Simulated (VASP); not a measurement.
Zr, 4 atoms in the cell. The cell holds a slab with vacuum, 4 atoms: a = 3.231 Å, b = 3.231 Å, c = 23.763 Å, α = 90.00°, β = 90.00°, γ = 120.00°. 

- Program: VASP 6.6.1
- Task: single point
- Functional: PBE
- Potentials or basis: VASP PAW PBE potentials, release 64 (Zr_sv)
- Cutoff: 400 eV
- k mesh: 15 × 15 × 1
- Occupations: fermi-dirac, width 0.08 eV
- Spin: no spin polarisation
- Dipole correction: yes
- Further INCAR settings: ALGO = Normal; EDIFF = 1e-06; NBANDS = 32; NELMDL = -8

Potentials or basis: VASP PAW PBE potentials, release 64 (Zr_sv).

Launch:

```sh
$ cat potpaw_PBE.64/Zr_sv/POTCAR > POTCAR
$ mpirun -np 1 vasp_std > vasp.out
```

Hardware: 1 thread of Intel Xeon 8481C (shared host).

Task: Estimate the wall time of this run.

Result: It took 3.7 min on 1 thread of Intel Xeon 8481C (shared host), peak memory 0.33 GiB. Counts: scf iterations 22, k points 27.
